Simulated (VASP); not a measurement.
# La3YO2 (Amm2) in VASP: relaxation of cell and atoms with PBE

Aim: the relaxation of cell and atoms of La3YO2 with PBE.

All numbers are computed with VASP 6.6.1; they aren't measurements. Logs are shortened: lines on timing, memory, paths and dates and some standing lists are left out, and cuts for length are marked.

### 1 The cell of the first run

Symmetry: Amm2, No. 38, orthorhombic system. Conventional cell: a = 3.663 Å, b = 7.746 Å, c = 10.596 Å, α = 90.00°, β = 90.00°, γ = 90.00°. La (site symmetry m) has 3 O at 2.37 to 2.66 Å within 3.1 Å. La (site symmetry mm2) has 1 O at 2.76 Å and 6 La at 3.52 to 3.66 Å within 3.7 Å. Y (site symmetry mm2) has 3 O at 2.24 to 2.32 Å within 3.0 Å. O (site symmetry mm2) has 1 Y at 2.32 Å and 5 La at 2.66 to 2.76 Å within 3.1 Å. O (site symmetry mm2) has 2 Y at 2.24 Å and 2 La at 2.37 Å within 3.0 Å.

The cell was generated, and may not be a known phase.

### 2 Relaxation of cell and atoms, PBE

INCAR reads:

```
SYSTEM = La3YO2
  PREC = Accurate
  ENCUT = 600
  EDIFF = 1E-7
  ISMEAR = 0
  SIGMA = 0.1
  LREAL = .FALSE.
  LASPH = .TRUE.
  NELM = 200
  ALGO = Normal
  ISIF = 3
  LWAVE = .FALSE.
  LCHARG = .FALSE.
  GGA = PE
  IBRION = 2
  NSW = 90
  EDIFFG = -0.04
  GGA_COMPAT = .FALSE.
  NELMIN = 4
  LMAXMIX = 6
```

KPOINTS reads:

```
regular mesh
0
G
  6 4 4
  0 0 0
```

POSCAR reads:

```
La3YO2
1.0
    3.6633827500      0.0000000000      0.0000000000
    0.0000000000      3.8730947302      5.2978081451
    0.0000000000     -3.8730947302      5.2978081451
La Y O
3 1 2
Direct
    0.0000000000      0.1480627909      0.6634918827
    0.0000000000      0.6634918827      0.1480627909
    0.5000000000      0.6844474585      0.6844474585
    0.5000000000      0.1637684055      0.1637684055
    0.5000000000      0.9451403046      0.9451403046
    0.0000000000      0.2847995175      0.2847995175
```

Potentials or basis: VASP PAW PBE potentials, release 64 (La, Y_sv, O).

Launch:

```console
> cat potpaw_PBE.64/La/POTCAR potpaw_PBE.64/Y_sv/POTCAR potpaw_PBE.64/O/POTCAR > POTCAR
> mpirun -np 1 vasp_std > vasp.out
```

OUTCAR:

```text
SYSTEM = La3YO2
   PREC = Accurate
   ENCUT = 600
   EDIFF = 1E-7
   ISMEAR = 0
   LREAL = .FALSE.
   LASPH = .TRUE.
   NELM = 200
   ISIF = 3
   GGA = PE
   IBRION = 2
   NSW = 90
   EDIFFG = -0.04
   NELMIN = 4

 ion  position               nearest neighbor table
   1  0.000  0.148  0.663-   6 2.37   5 2.66   5 2.66   3 3.52   3 3.52   4 3.73   4 3.73   4 3.79
                             4 3.79
   2  0.000  0.663  0.148-   6 2.37   5 2.66   5 2.66   3 3.52   3 3.52   4 3.73   4 3.73   4 3.79
                             4 3.79
   3  0.500  0.684  0.684-   5 2.76   2 3.52   1 3.52   1 3.52   2 3.52   4 3.88   4 3.88
   4  0.500  0.164  0.164-   6 2.24   6 2.24   5 2.32   2 3.73   1 3.73   2 3.73   1 3.73   2 3.79
                             1 3.79   1 3.79   2 3.79   3 3.88   3 3.88
   5  0.500  0.945  0.945-   4 2.32   2 2.66   1 2.66   1 2.66   2 2.66   3 2.76
   6  0.000  0.285  0.285-   4 2.24   4 2.24   1 2.37   2 2.37

  LATTYP: Found a base centered orthorhombic cell.
 ALAT       =     7.7461894604
 B/A-ratio  =     1.3678488429
 C/A-ratio  =     0.4729270784

  Lattice vectors:

 A1 = (   0.0000000000,   3.8730947302,  -5.2978081451)
 A2 = (   0.0000000000,   3.8730947302,   5.2978081451)
 A3 = (   3.6633827500,   0.0000000000,   0.0000000000)

Analysis of symmetry for initial positions (statically):
=====================================================================
 Subroutine PRICEL returns:
 Original cell was already a primitive cell.

 Routine SETGRP: Setting up the symmetry group for a
 base centered orthorhombic supercell.

 Subroutine GETGRP returns: Found  4 space group operations
 (whereof  4 operations were pure point group operations)
 out of a pool of  8 trial point group operations.

The static configuration has the point symmetry C_2v.

Analysis of symmetry for dynamics (positions and initial velocities):
=====================================================================
 Subroutine PRICEL returns:
 Original cell was already a primitive cell.

 Routine SETGRP: Setting up the symmetry group for a
 base centered orthorhombic supercell.

 Subroutine GETGRP returns: Found  4 space group operations
 (whereof  4 operations were pure point group operations)
 out of a pool of  8 trial point group operations.

The dynamic configuration has the point symmetry C_2v.

 Subroutine INISYM returns: Found  4 space group operations
 (whereof  4 operations are pure point group operations),
 and found     1 'primitive' translations

[... 113 lines left out ...]
   NELECT =      56.0000    total number of electrons
   NUPDOWN=      -1.0000    fix difference up-down
   EMIN   =  10.00;   EMAX   =-10.00  energy-range for DOS
   EFERMI =   0.00;   METHOD = LEGACY
   ISMEAR =     0;   SIGMA  =   0.10  broadening in eV -4-tet -1-fermi 0-gaus
   EFERMI_NEDOS =   21; number of points for ismear=-14 and -15
   IALGO  =     38    algorithm
   IMIX   =      4    mixing-type and parameters
     AMIX     =   0.40;   BMIX     =  1.00
     AMIX_MAG =   1.60;   BMIX_MAG =  1.00
  volume/ion in A,a.u.               =      25.06       169.09
  Fermi-wavevector in a.u.,A,eV,Ry     =   1.177919  2.225943 18.877979  1.387492
  Thomas-Fermi vector in A             =   2.314257
   LORBIT       =      0    0 simple, 1 ext, 2 COOP (PROOUT), +10 PAW based schemes
   GGA     = PE    functional components
   LHFCALC =     F    Hartree Fock is set to
   AEXX    =    0.0000 exact exchange contribution
   IVDW    =     0    specifies the selected vdW correction
   LEPSILON=     F    determine dielectric tensor
   LRPA    =     F    only Hartree local field effects (RPA)
 conjugate gradient relaxation of ions
 non-spin polarized calculation
 Gauss-broadening in eV      SIGMA  =   0.10
  energy-cutoff  :      600.00
  volume of cell :      150.34
 maximum number of plane-waves:      5047
 NGX is ok and might be reduce to    30

--------------------------------------- Ionic step        1  -------------------------------------------

 number of electron      56.0000001 magnetization

 Free energy of the ion-electron system (eV)
  ---------------------------------------------------
  ext. energy  EPLUGINS =         0.00000000
  ---------------------------------------------------
  free energy    TOTEN  =       -41.87987372 eV

  energy without entropy =      -41.86734050  energy(sigma->0) =      -41.87360711

------------------------ aborting loop because EDIFF is reached ----------------------------------------

  FORCE on cell =-STRESS in cart. coord.  units (eV):
  Direction    XX          YY          ZZ          XY          YZ          ZX
  --------------------------------------------------------------------------------------
  -------------------------------------------------------------------------------------
  Total       -0.6051804     -0.0564736     -0.2237624      0.0000000      0.0000000      0.0000000
  in kB       -6.4495409     -0.6018520     -2.3846850      0.0000000      0.0000000      0.0000000
  external PRESSURE =      -3.1453593 kB  Pullay stress =       0.0000000 kB
[... 147 lines left out ...]
--------------------------------------- Ionic step        5  -------------------------------------------

 number of electron      56.0000003 magnetization

 Free energy of the ion-electron system (eV)
  ---------------------------------------------------
  ext. energy  EPLUGINS =         0.00000000
  ---------------------------------------------------
  free energy    TOTEN  =       -41.88522242 eV

  energy without entropy =      -41.87284703  energy(sigma->0) =      -41.87903473

 E-fermi :   7.2801     XC(G=0):  -9.8652

 val. band max:        7.2757821443   @ k =   0.5000   0.0000   0.0000
 cond. band min:       7.2843132413   @ k =   0.0000   0.5000   0.5000
 fundamental gap:      0.0085310970
 Fermi energy:         7.2801160467

 k-point     1 :       0.0000    0.0000    0.0000
  band No.  band energies     occupation
      1     -35.6368      2.00000
      2     -25.5499      2.00000
      3     -25.4101      2.00000
      4     -25.2840      2.00000
      5     -16.1005      2.00000
      6     -15.6499      2.00000
[... 853 lines left out ...]
     32       8.2589      0.00000
     33       8.6196      0.00000

 [... further k-points ...]

------------------------ aborting loop because EDIFF is reached ----------------------------------------

  FORCE on cell =-STRESS in cart. coord.  units (eV):
  Direction    XX          YY          ZZ          XY          YZ          ZX
  --------------------------------------------------------------------------------------
  -------------------------------------------------------------------------------------
  Total        0.0723273     -0.1036138      0.0155334      0.0000000      0.0000000      0.0000000
  in kB        0.7743904     -1.1093672      0.1663119      0.0000000      0.0000000      0.0000000
  external PRESSURE =      -0.0562216 kB  Pullay stress =       0.0000000 kB
[... 21 lines left out ...]
  FREE ENERGIE OF THE ION-ELECTRON SYSTEM (eV)
  ---------------------------------------------------
  free  energy   TOTEN  =       -41.8852224220 eV

  energy  without entropy=      -41.8728470309  energy(sigma->0) =      -41.87903473

 reached required accuracy - stopping structural energy minimisation
```

CONTCAR:

```text
La3YO2
   1.00000000000000
     3.6348292695647215    0.0000000000000000    0.0000000000000000
     0.0000000000000000    3.8839581577090407    5.2998583666978245
     0.0000000000000000   -3.8839581577090407    5.2998583666978245
  La              Y               O
     3     1     2
Direct
     0.0000000000000000    0.1493726870588540    0.6616291692097195
     0.0000000000000000    0.6616291692097195    0.1493726870588540
     0.5000000000000000    0.6854780196687852    0.6854780196687852
     0.5000000000000000    0.1620633814132413    0.1620633814132413
     0.5000000000000000    0.9455930280583915    0.9455930280583915
     0.0000000000000000    0.2855740742910124    0.2855740742910124

  0.00000000E+00  0.00000000E+00  0.00000000E+00
  0.00000000E+00  0.00000000E+00  0.00000000E+00
  0.00000000E+00  0.00000000E+00  0.00000000E+00
  0.00000000E+00  0.00000000E+00  0.00000000E+00
  0.00000000E+00  0.00000000E+00  0.00000000E+00
  0.00000000E+00  0.00000000E+00  0.00000000E+00
```

Wall time 22 min (1 thread of Oxide Virtual Turin-like, shared host); peak memory 0.41 GiB.

What came out:

```yaml
Free_energy: -41.8852 eV
Relaxed_volume: 24.94 Å³/atom
Relaxed_cell: a = 3.635 Å, b = 6.571 Å, c = 6.571 Å, α = 72.47°, β = 90.00°, γ = 90.00°
Space_group_after_relaxing_to_0.1_Å: Amm2 (No. 38)
Energy_gained_by_relaxing: 0.9 meV/atom
Ionic_steps: 5
Pressure_after_relaxing: 0.0 GPa
Largest_force_after_relaxing: 0.036 eV/Å
Band_gap_on_the_k_mesh: zero (bands 28 and 29 overlap by 0.29 eV)
```

Forces in eV/Å, atoms in the order of the input:
```
La   0.000  0.014  0.001
La   0.000 -0.014  0.001
La   0.000  0.000  0.036
Y    0.000  0.000 -0.015
O    0.000  0.000 -0.010
O    0.000  0.000 -0.014
```

Stress tensor (GPa, compression positive):
```
 0.08  0.00  0.00
 0.00 -0.11  0.00
 0.00  0.00  0.02
```

The path:
```tsv
step	energy change (eV)	largest force (eV/Å)	pressure (GPa)	volume (Å³)
1	0.0000	0.1073	-0.31	150.34
2	-0.0032	0.1104	0.17	149.27
3	-0.0033	0.1107	0.26	149.06
4	-0.0051	0.0455	0.08	149.46
5	-0.0053	0.0362	-0.01	149.64
```

Final structure:
```cif
data_structure
_symmetry_space_group_name_H-M 'P 1'
_symmetry_Int_Tables_number 1
_cell_length_a 3.6348
_cell_length_b 6.5707
_cell_length_c 6.5707
_cell_angle_alpha 72.471
_cell_angle_beta 90.000
_cell_angle_gamma 90.000
_cell_volume 149.64
loop_
_atom_site_label
_atom_site_type_symbol
_atom_site_fract_x
_atom_site_fract_y
_atom_site_fract_z
_atom_site_occupancy
La1 La 0.00000 0.14937 0.66163 1
La2 La 0.00000 0.66163 0.14937 1
La3 La 0.50000 0.68548 0.68548 1
Y1 Y 0.50000 0.16206 0.16206 1
O1 O 0.50000 0.94559 0.94559 1
O2 O 0.00000 0.28557 0.28557 1
```

Levels at points of the mesh, in eV from the Fermi level:
```tsv
k point	band 24	band 25	band 26	band 27	band 28	band 29	band 30	band 31	band 32	band 33
(0.00, 0.00, 0.00)	-4.26	-2.74	-1.47	-0.50	-0.49	0.48	1.01	1.49	1.49	1.54
(0.50, 0.00, 0.00)	-4.00	-0.39	-0.35	-0.34	0.00	0.11	0.40	0.57	0.87	1.11
(0.00, 0.50, 0.00)	-4.45	-1.72	-1.18	-0.78	-0.28	0.23	0.62	1.11	1.24	1.38
(0.50, 0.50, 0.00)	-4.20	-1.03	-0.93	-0.53	-0.34	0.22	0.65	0.99	0.99	1.28
(0.00, 0.50, 0.50)	-4.54	-1.33	-1.04	-0.58	-0.28	0.00	0.12	0.90	1.24	1.43
(0.50, 0.50, 0.50)	-4.21	-1.39	-1.33	-1.28	-1.13	0.31	0.55	1.58	1.60	1.85
```

Caveat: spin-orbit coupling is left out, which moves the levels of the heavy elements.
